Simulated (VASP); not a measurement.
# MoSeS in VASP: single point with PBEsol+D3(BJ)

Aim: the single point of MoSeS with PBEsol+D3(BJ).

All numbers are computed with VASP 6.6.1; they aren't measurements. Logs are shortened: lines on timing, memory, paths and dates and some standing lists are left out, and cuts for length are marked.

## Step 1: The cell of the first run

The cell holds a slab with vacuum, 3 atoms: a = 3.225 Å, b = 3.225 Å, c = 24.520 Å, α = 90.00°, β = 90.00°, γ = 120.00°.

## Step 2: Single point, PBEsol+D3(BJ)

INCAR reads:

```
SYSTEM = MoSeS
ALGO = Normal ; DIPOL = 0.5 0.5 0.617
EDIFF = 1E-6 ; ENCUT = 400
GGA = PS ; GGA_COMPAT = .FALSE.
IDIPOL = 3 ; ISIF = 2
ISMEAR = 0 ; IVDW = 12
LASPH = .TRUE. ; LCHARG = .FALSE.
LDIPOL = .TRUE. ; LREAL = .FALSE.
LWAVE = .FALSE. ; NBANDS = 20
NELM = 120 ; NELMDL = -8
PREC = Accurate ; SIGMA = 0.04
```

KPOINTS reads:

```
k-points
0
G
  12 12 1
  0 0 0
```

POSCAR reads:

```
MoSeS
1.0
    3.2249216619      0.0000000000      0.0000000000
   -1.6124608309      2.7928640844      0.0000000000
    0.0000000000      0.0000000000     24.5200000000
S Mo Se
1 1 1
Direct
    0.3333333333      0.6666666667      0.5527175053
    0.0000000000      0.0000000000      0.6140356916
    0.3333333333      0.6666666667      0.6828356090
```

Potentials or basis: VASP PAW PBE potentials, release 64 (S, Mo_sv, Se).

On the command line:

```bash
cat potpaw_PBE.64/S/POTCAR potpaw_PBE.64/Mo_sv/POTCAR potpaw_PBE.64/Se/POTCAR > POTCAR
mpirun -np 1 vasp_std > vasp.out
```

OUTCAR:

```text
SYSTEM = MoSeS
   EDIFF = 1E-6
   ENCUT = 400
   GGA = PS
   ISIF = 2
   ISMEAR = 0
   IVDW = 12
   LASPH = .TRUE.
   LREAL = .FALSE.
   NELM = 120
   NELMDL = -8
   PREC = Accurate
 IVDW          = 12

 ion  position               nearest neighbor table
   1  0.333  0.667  0.553-   2 2.39   2 2.39   2 2.39
   2  0.000  0.000  0.614-   1 2.39   1 2.39   1 2.39   3 2.51   3 2.51   3 2.51
   3  0.333  0.667  0.683-   2 2.51   2 2.51   2 2.51

  LATTYP: Found a hexagonal cell.
 ALAT       =     3.2249216619
 C/A-ratio  =     7.6032854657

  Lattice vectors:

 A1 = (   3.2249216619,   0.0000000000,   0.0000000000)
 A2 = (  -1.6124608309,   2.7928640844,   0.0000000000)
 A3 = (   0.0000000000,   0.0000000000,  24.5200000000)

Analysis of symmetry for initial positions (statically):
=====================================================================
 Subroutine PRICEL returns:
 Original cell was already a primitive cell.

 Routine SETGRP: Setting up the symmetry group for a
 hexagonal supercell.

 Subroutine GETGRP returns: Found  6 space group operations
 (whereof  6 operations were pure point group operations)
 out of a pool of 24 trial point group operations.

The static configuration has the point symmetry C_3v.

Analysis of symmetry for dynamics (positions and initial velocities):
=====================================================================
 Subroutine PRICEL returns:
 Original cell was already a primitive cell.

 Routine SETGRP: Setting up the symmetry group for a
 hexagonal supercell.

 Subroutine GETGRP returns: Found  6 space group operations
 (whereof  6 operations were pure point group operations)
 out of a pool of 24 trial point group operations.

The dynamic configuration has the point symmetry C_3v.

 Subroutine INISYM returns: Found  6 space group operations
 (whereof  6 operations are pure point group operations),
 and found     1 'primitive' translations

----------------------------------------------------------------------------------------

                                     Primitive cell

  volume of cell :     220.8459

  direct lattice vectors                    reciprocal lattice vectors
     3.224921662  0.000000000  0.000000000     0.310085052  0.179027688  0.000000000
    -1.612460831  2.792864084  0.000000000     0.000000000  0.358055376  0.000000000
     0.000000000  0.000000000 24.520000000     0.000000000  0.000000000  0.040783034

  length of vectors
     3.224921662  3.224921662 24.520000000     0.358055376  0.358055376  0.040783034

  position of ions in fractional coordinates (direct lattice)
     0.333333333  0.666666667  0.552717505
[... 82 lines left out ...]
   POTIM  = 0.5000    time-step for ionic-motion
   TEBEG  =    0.0;   TEEND  =   0.0 temperature during run
   PSTRESS=    0.0 pullay stress
   NELECT =      26.0000    total number of electrons
   NUPDOWN=      -1.0000    fix difference up-down
   EMIN   =  10.00;   EMAX   =-10.00  energy-range for DOS
   EFERMI =   0.00;   METHOD = LEGACY
   ISMEAR =     0;   SIGMA  =   0.04  broadening in eV -4-tet -1-fermi 0-gaus
   EFERMI_NEDOS =   21; number of points for ismear=-14 and -15
   IALGO  =     38    algorithm
   IMIX   =      4    mixing-type and parameters
     AMIX     =   0.40;   BMIX     =  1.00
     AMIX_MAG =   1.60;   BMIX_MAG =  1.00
  volume/ion in A,a.u.               =      73.62       496.78
  Fermi-wavevector in a.u.,A,eV,Ry     =   0.802360  1.516241  8.759188  0.643782
  Thomas-Fermi vector in A             =   1.910023
   LORBIT       =      0    0 simple, 1 ext, 2 COOP (PROOUT), +10 PAW based schemes
   GGA     = PS    functional components
   LHFCALC =     F    Hartree Fock is set to
   AEXX    =    0.0000 exact exchange contribution
   IVDW    =    12    specifies the selected vdW correction
   LEPSILON=     F    determine dielectric tensor
   LRPA    =     F    only Hartree local field effects (RPA)
 non-spin polarized calculation
 Gauss-broadening in eV      SIGMA  =   0.04
  energy-cutoff  :      400.00
  volume of cell :      220.85
 maximum number of plane-waves:      4032
 NGX is ok and might be reduce to    24
   NGX = 11   NGY = 11   NGZ = 79

 dipolmoment           0.000000      0.000000      0.000018 electrons x Angstroem

 number of electron      26.0000000 magnetization

 dipolmoment           0.000000      0.000000     -0.035186 electrons x Angstroem

 Free energy of the ion-electron system (eV)
  ---------------------------------------------------
  ext. energy  EPLUGINS =         0.00000000
  ---------------------------------------------------
  free energy    TOTEN  =       -22.47488989 eV

  energy without entropy =      -22.47488989  energy(sigma->0) =      -22.47488989

 E-fermi :  -2.2050     XC(G=0):  -3.2154

 val. band max:       -2.5647806396   @ k =   0.0000   0.0000   0.0000
 cond. band min:      -1.0111606272   @ k =   0.3333   0.3333   0.0000
 fundamental gap:      1.5536200124
 Fermi energy:        -2.2049950450

 k-point     1 :       0.0000    0.0000    0.0000
  band No.  band energies     occupation
      1     -63.2779      2.00000
      2     -37.4842      2.00000
      3     -37.2698      2.00000
      4     -37.2698      2.00000
      5     -16.9286      2.00000
      6     -15.5388      2.00000
[... 426 lines left out ...]
     19       4.6161      0.00000
     20       6.8570      0.00000

------------------------ aborting loop because EDIFF is reached ----------------------------------------

 vacuum level on the upper side and lower side of the slab       (xc-potential included)        -0.352         0.337

 Edisp (eV)   -0.78832

 E8    (eV) :    -0.5279

  FORCE on cell =-STRESS in cart. coord.  units (eV):
  Direction    XX          YY          ZZ          XY          YZ          ZX
  --------------------------------------------------------------------------------------
  -------------------------------------------------------------------------------------
  Total      -1.28064    -1.28064     0.25082    -0.00000    -0.00000    -0.00000
  in kB      -9.29067    -9.29067     1.81965    -0.00000    -0.00000    -0.00000
  external pressure =       -5.59 kB  Pullay stress =        0.00 kB

 VOLUME and BASIS-vectors are now :
 -----------------------------------------------------------------------------
  energy-cutoff  :      400.00
  volume of cell :      220.85
      direct lattice vectors                 reciprocal lattice vectors
     3.224921662  0.000000000  0.000000000     0.310085052  0.179027688  0.000000000
    -1.612460831  2.792864084  0.000000000     0.000000000  0.358055376  0.000000000
     0.000000000  0.000000000 24.520000000     0.000000000  0.000000000  0.040783034

 POSITION                                       TOTAL-FORCE (eV/Angst)
 -----------------------------------------------------------------------------------
     -0.00000      1.86191     13.55263         0.000000     -0.000000     -0.186194
      0.00000      0.00000     15.05616        -0.000000      0.000000      0.134663
     -0.00000      1.86191     16.74313         0.000000     -0.000000      0.051531
 -----------------------------------------------------------------------------------
    total drift:                                0.000000      0.000000      0.000257

  FREE ENERGIE OF THE ION-ELECTRON SYSTEM (eV)
  ---------------------------------------------------
  free  energy   TOTEN  =       -23.2632057894 eV

  energy  without entropy=      -23.2632057894  energy(sigma->0) =      -23.26320579

 vacuum level on the upper side and lower side of the slab         2.734         3.441
```

stdout:

```text
POSCAR found type information on POSCAR S MoSe
 POSCAR found :  3 types and       3 ions
 scaLAPACK will be used
 -----------------------------------------------------------------------------
|                                                                             |
|                                                                             |
|     You enforced a specific xc type in the INCAR file but a different       |
|     I HOPE YOU KNOW WHAT YOU ARE DOING!                                     |
|                                                                             |
 -----------------------------------------------------------------------------

 LDA part: xc-table for (Slater+PW92), standard interpolation
 POSCAR, INCAR and KPOINTS ok, starting setup
 FFT: planning ... GRIDC
 FFT: planning ... GRID_SOFT
 FFT: planning ... GRID
 WAVECAR not read
 entering main loop
```

Wall time 3.4 min (1 thread of Intel Xeon 8259CL, shared host); peak memory 0.31 GiB.

What came out:

| Property | Result |
| --- | --- |
| Free energy | -23.2632 eV |
| Largest force | 0.186 eV/Å |
| Band gap on the k mesh | 1.55 eV (least direct gap 1.61 eV) |
| Dispersion energy per atom | -0.263 eV |

Forces in eV/Å, atoms in the order of the input:
```
S    0.000  0.000 -0.186
Mo   0.000  0.000  0.135
Se   0.000  0.000  0.052
```

Caveat: the PAW data sets were made with another functional, which shifts forces and pressure a little.
